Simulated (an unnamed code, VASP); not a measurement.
# One calculation of Ag13Ir3, two programs

```
CELL_PARAMETERS angstrom
-4.11814 4.11830 -4.11817
4.08965 4.06134 4.08968
4.08969 -4.08982 -4.06123
ATOMIC_POSITIONS crystal
Ag 0.24307 0.99580 0.74901
Ag 0.50278 0.99583 0.50144
Ag 0.75608 0.50243 0.75474
Ag 0.25666 0.24913 0.50144
Ag 0.49640 0.75003 0.75477
Ag 0.50277 0.24913 0.24814
Ag 0.75538 0.74863 0.50144
Ag 0.99549 0.00156 0.00054
Ag 0.24307 0.49671 0.24812
Ag 0.99549 0.74823 0.25386
Ag 0.75537 0.24913 0.00094
Ag 0.49639 0.50246 0.00234
Ag 0.25587 0.74963 0.00194
Ir 0.99523 0.24913 0.72689
Ir 0.99522 0.47458 0.50144
Ir 0.76977 0.02368 0.27599
```

Alike in both runs: functional PBE; k mesh 4 × 4 × 4; occupations gaussian, width 0.1 eV; no spin polarisation.

The unnamed code relaxed the structure, and its values are those at the end. VASP's run is a single point on that final structure, the one shown.

```csv
,VASP,unnamed code
version,VASP 6.6.1,unnamed code
potentials or method,"VASP PAW PBE potentials, release 64 (Ag, Ir)","scalar-relativistic, plane waves, PAW"
plane-wave cutoff (eV),520,420
valence electrons in the cell,170,298
```

VASP gave:

```
gap on the k mesh at the Fermi level (eV) : none
pressure (GPa)                            : 0.0
rms of the force components (eV/Å)        : 0.014
```

What did the unnamed code give for the same quantities?

gap on the k mesh at the Fermi level (eV): none; pressure (GPa): 0.1; rms of the force components (eV/Å): 0.004.

A gap of «none» marks a metal or a gap that the smearing closes. The functional is the same, so the differences come from potentials, cutoffs and numerics. VASP's potentials hold 170 valence electrons a cell and the unnamed code's 298, so a difference there can come from the potentials and not from the codes.

Neither program's run includes spin-orbit coupling.

How long it took:

|  | unnamed code | VASP |
| --- | --- | --- |
| wall time | 247 s | not given |
| run on | 4 threads | 1 core |
| processor | Arm Neoverse V2 | Intel Xeon Platinum 8375C (Ice Lake) |
| launch command | `dft run input.yaml --threads 4 --pin off --max-ram 9216MiB --backend cpu --events-out ev --progress --plain --runs-dir out` | `mpirun -np 1 vasp_std > vasp.out` |

Each run was timed once on a host shared with other jobs, which can slow it. The unnamed code's time covers its whole relaxation, of 4 steps. The unnamed code was a development build. These times show the scale of the cost.
